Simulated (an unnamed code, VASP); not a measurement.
## Two plane-wave programs on Mo3H

```
H Mo
1.0
     2.60053    0.00000    0.00000
     0.00000    4.20475    0.00000
     0.00000    0.00000    5.84641
H Mo
1 3
Direct
  0.50000 0.50000 0.00000
  0.00000 0.50000 0.24706
  0.00000 0.50000 0.75294
  0.00000 0.00000 0.50000
```

Alike in both runs: functional PBE; k mesh 5 × 5 × 4; occupations gaussian, width 0.2 eV; no spin polarisation.

The unnamed code relaxed the structure, and its values are those at the end. VASP's run is a single point on that final structure, the one shown.

```csv
,VASP,unnamed code
version,VASP 6.6.1,unnamed code
potentials or method,"VASP PAW PBE potentials, release 64 (H, Mo_sv)","scalar-relativistic, plane waves, PAW"
plane-wave cutoff (eV),520,420
valence electrons in the cell,43,43
```

|  | VASP | unnamed code | unnamed code less VASP |
| --- | --- | --- | --- |
| gap on the k mesh at the Fermi level (eV) | none | none | - |
| pressure (GPa) | 0.3 | 0.0 | -0.33 |
| rms of the force components (eV/Å) | 0.001 | 0.005 | +0.0038 |

A gap of «none» marks a metal or a gap that the smearing closes.

The k mesh is coarse, so the values compare programs but aren't converged.

Cost of the runs:

|  | unnamed code | VASP |
| --- | --- | --- |
| wall time | 43 s | not given |
| run on | 1 thread | 1 core |
| processor | Arm Neoverse V2 | Intel Xeon 6975P-C (Granite Rapids) |
| launch command | `dft run input.yaml --threads 1 --pin off --max-ram 2560MiB --backend cpu --events-out ev --progress --plain --runs-dir out` | `mpirun -np 1 vasp_std > vasp.out` |

Each time is that of a single run on a shared host, so it is rough. The unnamed code's time covers its whole relaxation, of 16 steps. The unnamed code was a development build.
